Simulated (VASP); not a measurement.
A run of VASP 6.6.1:

INCAR

```
ALGO = Normal
EDIFF = 1E-6
ENCUT = 520
GGA = PE
ISIF = 2
ISMEAR = 0
LASPH = T
LCHARG = F
LREAL = F
LWAVE = F
NBANDS = 16
NELM = 60
PREC = Accurate
SIGMA = 0.15
```

KPOINTS

```
k-points
0
Gamma
  16 16 16
```

POSCAR

```
HgTe
1.0
    0.0000000000      3.4079180285      3.1585581728
    3.4079180285      0.0000000000      3.1585581728
    3.4079180285      3.4079180285      0.0000000000
Hg Te
1 1
Direct
    0.0000000000      0.0000000000      0.0000000000
    0.7500000000      0.7500000000      0.7500000000
```

Potentials or basis: VASP PAW PBE potentials, release 64 (Hg, Te).

Launch:

```console
$ cat potpaw_PBE.64/Hg/POTCAR potpaw_PBE.64/Te/POTCAR > POTCAR
$ mpirun -np 1 vasp_std > vasp.out
```

Hardware: 1 thread of Intel(R) Xeon(R) Platinum 8259CL CPU @ 2.50GHz (Skylake/Cascade Lake), on a shared host.

Question: How long does it take, and how much memory?

Answer: Run time: 3.7 min on 1 thread of Intel(R) Xeon(R) Platinum 8259CL CPU @ 2.50GHz (Skylake/Cascade Lake), on a shared host, peak memory 0.54 GiB. Counts: scf iterations 12, k points 349.
